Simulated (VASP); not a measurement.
# PbSe (Fm-3m) in VASP: further runs

The runs below take PbSe through single point, with PBE.

All numbers are computed with VASP 6.6.1; they aren't measurements. Logs are shortened: lines on timing, memory, paths and dates and some standing lists are left out, and cuts for length are marked.

**1. The cell of the first run**

It takes space group Fm-3m (No. 225, cubic). Conventional cell: a = 6.279 Å, b = 6.279 Å, c = 6.279 Å, α = 90.00°, β = 90.00°, γ = 90.00°. Within 4.1 Å of Pb (site symmetry m-3m) lie 6 Se at 3.14 Å. Within 4.1 Å of Se (site symmetry m-3m) lie 6 Pb at 3.14 Å.

**2. Single point, PBE (30.95 Å³/atom)**

The input, INCAR:

```
  PREC = Accurate
  ENCUT = 500
  EDIFF = 1E-6
  ISMEAR = 0
  SIGMA = 0.01
  LREAL = False
  LASPH = True
  NELM = 120
  ALGO = Normal
  ISIF = 2
  LWAVE = False
  LCHARG = False
  GGA = PE
  NBANDS = 17
  GGA_COMPAT = False
```

The input, KPOINTS:

```
Automatic mesh
0
Gamma
  10 10 10
```

The input, POSCAR:

```
PbSe
1.0
    0.0000000000      3.1397274185      3.1397274185
    3.1397274185      0.0000000000      3.1397274185
    3.1397274185      3.1397274185      0.0000000000
Pb Se
1 1
Direct
    0.0000000000      0.0000000000      0.0000000000
    0.5000000000      0.5000000000      0.5000000000
```

Potentials or basis: VASP PAW PBE potentials, release 64 (Pb_d, Se).

Command:

```bash
$ cat potpaw_PBE.64/Pb_d/POTCAR potpaw_PBE.64/Se/POTCAR > POTCAR
$ mpirun -np 1 vasp_std > vasp.out
```

OUTCAR:

```text
PREC = Accurate
   ENCUT = 500
   EDIFF = 1E-6
   ISMEAR = 0
   LREAL = False
   LASPH = True
   NELM = 120
   ISIF = 2
   GGA = PE

 ion  position               nearest neighbor table
   1  0.000  0.000  0.000-   2 3.14   2 3.14   2 3.14   2 3.14   2 3.14   2 3.14
   2  0.500  0.500  0.500-   1 3.14   1 3.14   1 3.14   1 3.14   1 3.14   1 3.14

  LATTYP: Found a face centered cubic cell.
 ALAT       =     6.2794548370

  Lattice vectors:

 A1 = (   0.0000000000,   3.1397274185,   3.1397274185)
 A2 = (   3.1397274185,   0.0000000000,   3.1397274185)
 A3 = (   3.1397274185,   3.1397274185,   0.0000000000)

Analysis of symmetry for initial positions (statically):
=====================================================================
 Subroutine PRICEL returns:
 Original cell was already a primitive cell.

 Routine SETGRP: Setting up the symmetry group for a
 face centered cubic supercell.

 Subroutine GETGRP returns: Found 48 space group operations
 (whereof 48 operations were pure point group operations)
 out of a pool of 48 trial point group operations.

The static configuration has the point symmetry O_h .

Analysis of symmetry for dynamics (positions and initial velocities):
=====================================================================
 Subroutine PRICEL returns:
 Original cell was already a primitive cell.

 Routine SETGRP: Setting up the symmetry group for a
 face centered cubic supercell.

 Subroutine GETGRP returns: Found 48 space group operations
 (whereof 48 operations were pure point group operations)
 out of a pool of 48 trial point group operations.

The dynamic configuration has the point symmetry O_h .

 Subroutine INISYM returns: Found 48 space group operations
 (whereof 48 operations are pure point group operations),
 and found     1 'primitive' translations

----------------------------------------------------------------------------------------

                                     Primitive cell

  volume of cell :      61.9022

  direct lattice vectors                    reciprocal lattice vectors
     0.000000000  3.139727419  3.139727419    -0.159249493  0.159249493  0.159249493
     3.139727419  0.000000000  3.139727419     0.159249493 -0.159249493  0.159249493
     3.139727419  3.139727419  0.000000000     0.159249493  0.159249493 -0.159249493

  length of vectors
     4.440245097  4.440245097  4.440245097     0.275828213  0.275828213  0.275828213

  position of ions in fractional coordinates (direct lattice)
     0.000000000  0.000000000  0.000000000
     0.500000000  0.500000000  0.500000000

  ion indices of the primitive-cell ions
   primitive index   ion index
                 1           1
                 2           2

----------------------------------------------------------------------------------------

 KPOINTS: Automatic mesh

Automatic generation of k-mesh.
 Grid dimensions read from file:
 generate k-points for:   10   10   10

 Generating k-lattice:

  Cartesian coordinates                     Fractional coordinates (reciprocal lattice)
    -0.015924949  0.015924949  0.015924949     0.100000000  0.000000000  0.000000000
     0.015924949 -0.015924949  0.015924949     0.000000000  0.100000000  0.000000000
     0.015924949  0.015924949 -0.015924949     0.000000000  0.000000000  0.100000000

  Length of vectors
     0.027582821  0.027582821  0.027582821

  Shift w.r.t. Gamma in fractional coordinates (k-lattice)
     0.000000000  0.000000000  0.000000000

 Subroutine IBZKPT returns following result:
 ===========================================

 Found     47 irreducible k-points:

 Following reciprocal coordinates:
            Coordinates               Weight
  0.000000  0.000000  0.000000      1.000000
  0.100000  0.000000  0.000000      8.000000
  0.200000  0.000000  0.000000      8.000000
  0.300000  0.000000  0.000000      8.000000
  0.400000  0.000000  0.000000      8.000000
  0.500000  0.000000  0.000000      4.000000
[... 16 lines left out ...]
  0.300000  0.300000  0.000000      6.000000
  0.400000  0.300000  0.000000     24.000000
 [... further k-points ...]
   k-points           NKPTS =     47   k-points in BZ     NKDIM =     47   number of bands    NBANDS=     17
   number of dos      NEDOS =    301   number of ions     NIONS =      2
   total plane-waves  NPLWV =  32768
   dimension x,y,z NGX =    32 NGY =   32 NGZ =   32
   dimension x,y,z NGXF=    64 NGYF=   64 NGZF=   64
   ions per type =               1   1
   NGX,Y,Z   is equivalent  to a cutoff of  11.98, 11.98, 11.98 a.u.
   NGXF,Y,Z  is equivalent  to a cutoff of  23.96, 23.96, 23.96 a.u.
 SYSTEM =  unknown system
   PREC   = accura    normal or accurate (medium, high low for compatibility)
   ISTART =      0    job   : 0-new  1-cont  2-samecut
   ICHARG =      2    charge: 1-file 2-atom 10-const
   ISPIN  =      1    spin polarized calculation?
   LNONCOLLINEAR =      F non collinear calculations
   LSORBIT =      F    spin-orbit coupling
   LASPH  =      T    aspherical Exc in radial PAW
   ENCUT  =  500.0 eV  36.75 Ry    6.06 a.u.   8.10  8.10  8.10*2*pi/ulx,y,z
   NELM   =    120;   NELMIN=  2; NELMDL= -5     # of ELM steps
   EDIFF  = 0.1E-05   stopping-criterion for ELM
   LREAL  =      F    real-space projection
[... 7 lines left out ...]
   TEBEG  =    0.0;   TEEND  =   0.0 temperature during run
   PSTRESS=    0.0 pullay stress
   NELECT =      20.0000    total number of electrons
   NUPDOWN=      -1.0000    fix difference up-down
   EMIN   =  10.00;   EMAX   =-10.00  energy-range for DOS
   EFERMI =   0.00;   METHOD = LEGACY
   ISMEAR =     0;   SIGMA  =   0.01  broadening in eV -4-tet -1-fermi 0-gaus
   EFERMI_NEDOS =   21; number of points for ismear=-14 and -15
   IALGO  =     38    algorithm
   IMIX   =      4    mixing-type and parameters
     AMIX     =   0.40;   BMIX     =  1.00
     AMIX_MAG =   1.60;   BMIX_MAG =  1.00
  volume/ion in A,a.u.               =      30.95       208.87
  Fermi-wavevector in a.u.,A,eV,Ry     =   1.123353  2.122829 17.169488  1.261922
  Thomas-Fermi vector in A             =   2.260019
   LORBIT       =      0    0 simple, 1 ext, 2 COOP (PROOUT), +10 PAW based schemes
   GGA     = PE    functional components
   LHFCALC =     F    Hartree Fock is set to
   AEXX    =    0.0000 exact exchange contribution
   IVDW    =     0    specifies the selected vdW correction
   LEPSILON=     F    determine dielectric tensor
   LRPA    =     F    only Hartree local field effects (RPA)
 non-spin polarized calculation
 Gauss-broadening in eV      SIGMA  =   0.01
  energy-cutoff  :      500.00
  volume of cell :       61.90
 maximum number of plane-waves:      1596
   NGX = 17   NGY = 17   NGZ = 17

 number of electron      20.0000003 magnetization

 Free energy of the ion-electron system (eV)
  ---------------------------------------------------
  ext. energy  EPLUGINS =         0.00000000
  ---------------------------------------------------
  free energy    TOTEN  =        -8.19101579 eV

  energy without entropy =       -8.19101579  energy(sigma->0) =       -8.19101579

 E-fermi :   4.1936     XC(G=0):  -9.1814

 val. band max:        4.1079551148   @ k =   0.5000   0.0000   0.0000
 cond. band min:       4.6275885370   @ k =   0.5000   0.0000   0.0000
 fundamental gap:      0.5196334222
 Fermi energy:         4.1935520693

 k-point     1 :       0.0000    0.0000    0.0000
  band No.  band energies     occupation
      1     -12.5739      2.00000
      2     -12.5739      2.00000
      3     -12.5739      2.00000
      4     -12.5666      2.00000
      5     -12.5666      2.00000
      6      -8.8197      2.00000
[... 9 lines left out ...]
     16      10.8325      0.00000
     17      12.1186      0.00000

 k-point     2 :       0.1000    0.0000    0.0000
  band No.  band energies     occupation
      1     -12.5735      2.00000
      2     -12.5727      2.00000
      3     -12.5727      2.00000
      4     -12.5670      2.00000
      5     -12.5670      2.00000
      6      -8.7536      2.00000
[... 9 lines left out ...]
     16      11.0410      0.00000
     17      12.8477      0.00000

 k-point     3 :       0.2000    0.0000    0.0000
  band No.  band energies     occupation
      1     -12.5744      2.00000
      2     -12.5744      2.00000
      3     -12.5727      2.00000
      4     -12.5635      2.00000
      5     -12.5635      2.00000
      6      -8.5668      2.00000
[... 9 lines left out ...]
     16      11.5885      0.00000
     17      14.2489      0.00000

 k-point     4 :       0.3000    0.0000    0.0000
  band No.  band energies     occupation
      1     -12.5792      2.00000
      2     -12.5792      2.00000
      3     -12.5717      2.00000
      4     -12.5565      2.00000
      5     -12.5565      2.00000
      6      -8.2997      2.00000
[... 9 lines left out ...]
     16      12.4267      0.00000
     17      15.4991      0.00000

 k-point     5 :       0.4000    0.0000    0.0000
  band No.  band energies     occupation
      1     -12.5832      2.00000
      2     -12.5832      2.00000
      3     -12.5710      2.00000
      4     -12.5506      2.00000
      5     -12.5506      2.00000
      6      -8.0401      2.00000
[... 9 lines left out ...]
     16      13.5005      0.00000
     17      15.0223      0.00000

 k-point     6 :       0.5000    0.0000    0.0000
  band No.  band energies     occupation
      1     -12.5848      2.00000
      2     -12.5848      2.00000
      3     -12.5707      2.00000
      4     -12.5483      2.00000
      5     -12.5483      2.00000
      6      -7.9257      2.00000
[... 9 lines left out ...]
     16      14.3507      0.00000
     17      14.3507      0.00000

 k-point     7 :       0.1000    0.1000    0.0000
  band No.  band energies     occupation
      1     -12.5751      2.00000
      2     -12.5709      2.00000
      3     -12.5709      2.00000
      4     -12.5707      2.00000
      5     -12.5652      2.00000
      6      -8.7313      2.00000
[... 9 lines left out ...]
     16      11.4278      0.00000
     17      12.5383      0.00000

 k-point     8 :       0.2000    0.1000    0.0000
  band No.  band energies     occupation
      1     -12.5768      2.00000
      2     -12.5749      2.00000
      3     -12.5700      2.00000
      4     -12.5668      2.00000
      5     -12.5619      2.00000
      6      -8.5838      2.00000
[... 9 lines left out ...]
     16      12.0475      0.00000
     17      13.3997      0.00000
[... 203 lines left out ...]
      1     -12.6044      2.00000
      2     -12.5729      2.00000
      3     -12.5705      2.00000
      4     -12.5550      2.00000
      5     -12.5467      2.00000
      6      -7.8403      2.00000
[... 9 lines left out ...]
     16      14.6763      0.00000
     17      15.0141      0.00000

 k-point    20 :      -0.4000    0.2000    0.0000
  band No.  band energies     occupation
      1     -12.6000      2.00000
      2     -12.5760      2.00000
      3     -12.5659      2.00000
      4     -12.5561      2.00000
      5     -12.5496      2.00000
      6      -7.8113      2.00000
[... 9 lines left out ...]
     16      13.5060      0.00000
     17      15.5956      0.00000

 k-point    21 :      -0.3000    0.2000    0.0000
  band No.  band energies     occupation
      1     -12.5917      2.00000
      2     -12.5771      2.00000
      3     -12.5664      2.00000
      4     -12.5557      2.00000
      5     -12.5556      2.00000
      6      -7.9648      2.00000
[... 9 lines left out ...]
     16      13.6581      0.00000
     17      14.7384      0.00000

 k-point    22 :      -0.2000    0.2000    0.0000
  band No.  band energies     occupation
      1     -12.5825      2.00000
      2     -12.5765      2.00000
      3     -12.5698      2.00000
      4     -12.5619      2.00000
      5     -12.5554      2.00000
      6      -8.2076      2.00000
[... 9 lines left out ...]
     16      13.5268      0.00000
     17      14.2373      0.00000

 k-point    23 :       0.3000    0.3000    0.0000
  band No.  band energies     occupation
      1     -12.6119      2.00000
      2     -12.5823      2.00000
      3     -12.5574      2.00000
      4     -12.5529      2.00000
      5     -12.5529      2.00000
      6      -8.1223      2.00000
[... 9 lines left out ...]
     16      14.1211      0.00000
     17      14.6028      0.00000

 k-point    24 :       0.4000    0.3000    0.0000
  band No.  band energies     occupation
      1     -12.6230      2.00000
      2     -12.5822      2.00000
      3     -12.5587      2.00000
      4     -12.5493      2.00000
      5     -12.5471      2.00000
      6      -7.9252      2.00000
[... 9 lines left out ...]
     16      14.7805      0.00000
     17      15.4902      0.00000

 [... further k-points ...]

------------------------ aborting loop because EDIFF is reached ----------------------------------------

  FORCE on cell =-STRESS in cart. coord.  units (eV):
  Direction    XX          YY          ZZ          XY          YZ          ZX
  --------------------------------------------------------------------------------------
  -------------------------------------------------------------------------------------
  Total       -0.5064123     -0.5064123     -0.5064123     -0.0000000      0.0000000      0.0000000
  in kB      -13.1071708    -13.1071708    -13.1071708     -0.0000000      0.0000000      0.0000000
  external PRESSURE =     -13.1071708 kB  Pullay stress =       0.0000000 kB

 VOLUME and BASIS-vectors are now :
 -----------------------------------------------------------------------------
  energy-cutoff  :      500.00
  volume of cell :       61.90
      direct lattice vectors                 reciprocal lattice vectors
     0.000000000  3.139727419  3.139727419    -0.159249493  0.159249493  0.159249493
     3.139727419  0.000000000  3.139727419     0.159249493 -0.159249493  0.159249493
     3.139727419  3.139727419  0.000000000     0.159249493  0.159249493 -0.159249493

 POSITION                                       TOTAL-FORCE (eV/Angst)
 -----------------------------------------------------------------------------------
      0.00000      0.00000      0.00000        -0.000000     -0.000000      0.000000
      3.13973      3.13973      3.13973         0.000000      0.000000     -0.000000
 -----------------------------------------------------------------------------------
    total drift:                                0.000000     -0.000000     -0.000000

  FREE ENERGIE OF THE ION-ELECTRON SYSTEM (eV)
  ---------------------------------------------------
  free  energy   TOTEN  =        -8.1910157910 eV

  energy  without entropy=       -8.1910157910  energy(sigma->0) =       -8.19101579
```

Wall time 39 s (1 thread of Intel Xeon 8481C, shared host); peak memory 0.2 GiB.

What came out:

```
Free energy            : -8.1910 eV
Pressure               : -1.3 GPa
Band gap on the k mesh : 0.52 eV
```

Levels at points of the mesh, in eV from the valence-band top:
| k point | band 7 | band 8 | band 9 | band 10 | band 11 | band 12 | band 13 | band 14 |
| --- | --- | --- | --- | --- | --- | --- | --- | --- |
| (0.00, 0.00, 0.00) | -6.37 | -1.49 | -1.49 | -1.49 | 4.59 | 4.59 | 4.59 | 6.72 |
| (0.50, 0.00, 0.00) | -8.35 | -1.13 | -1.13 | 0.00 | 0.52 | 1.90 | 1.90 | 8.50 |
| (0.50, 0.50, 0.00) | -7.22 | -4.32 | -2.72 | -2.72 | 4.06 | 5.37 | 5.37 | 5.77 |

Caveat: spin-orbit coupling is left out, which moves the levels of the heavy elements. A k mesh can miss the band edges.

**3. Single point, PBE (27.35 Å³/atom)**

This run uses another cell than the first one, of 27.35 Å³/atom.

The input, INCAR:

```
SYSTEM = PbSe
ALGO = Normal
EDIFF = 1E-6
ENCUT = 500
GGA = PE
GGA_COMPAT = .FALSE.
ISIF = 2
ISMEAR = 0
LASPH = .TRUE.
LCHARG = .TRUE.
LELF = .TRUE.
LREAL = .FALSE.
LVHAR = .TRUE.
LWAVE = .FALSE.
NBANDS = 17
NELM = 120
PREC = Accurate
SIGMA = 0.01
```

The input, KPOINTS:

```
k-points
0
G
  10 10 10
  0 0 0
```

The input, POSCAR:

```
PbSe
1.0
    0.0000000000      3.0127285390      3.0127285390
    3.0127285390      0.0000000000      3.0127285390
    3.0127285390      3.0127285390      0.0000000000
Pb Se
1 1
Direct
    0.0000000000      0.0000000000      0.0000000000
    0.5000000000      0.5000000000      0.5000000000
```

Potentials or basis: VASP PAW PBE potentials, release 64 (Pb_d, Se).

Command:

```bash
$ cat potpaw_PBE.64/Pb_d/POTCAR potpaw_PBE.64/Se/POTCAR > POTCAR
$ mpirun -np 1 vasp_std > vasp.out
```

Wall time 22 s (1 thread of Intel Xeon (Emerald Rapids), shared host); peak memory 0.2 GiB.

It converged, with:

```
Free energy            : -8.1129 eV
Pressure               : 5.4 GPa
Band gap on the k mesh : 0.12 eV
```

Levels at points of the mesh, in eV from the valence-band top:
```csv
k point,band 7,band 8,band 9,band 10,band 11,band 12,band 13,band 14
"(0.00, 0.00, 0.00)",-6.27,-2.15,-2.15,-2.15,4.77,4.77,4.77,6.36
"(0.50, 0.00, 0.00)",-9.14,-1.70,-1.70,0.00,0.12,1.54,1.54,8.56
"(0.50, 0.50, 0.00)",-7.52,-5.44,-3.59,-3.59,3.44,5.75,5.75,6.21
```

Caveat: the cell stands under pressure; spin-orbit coupling is left out, which moves the levels of the heavy elements.
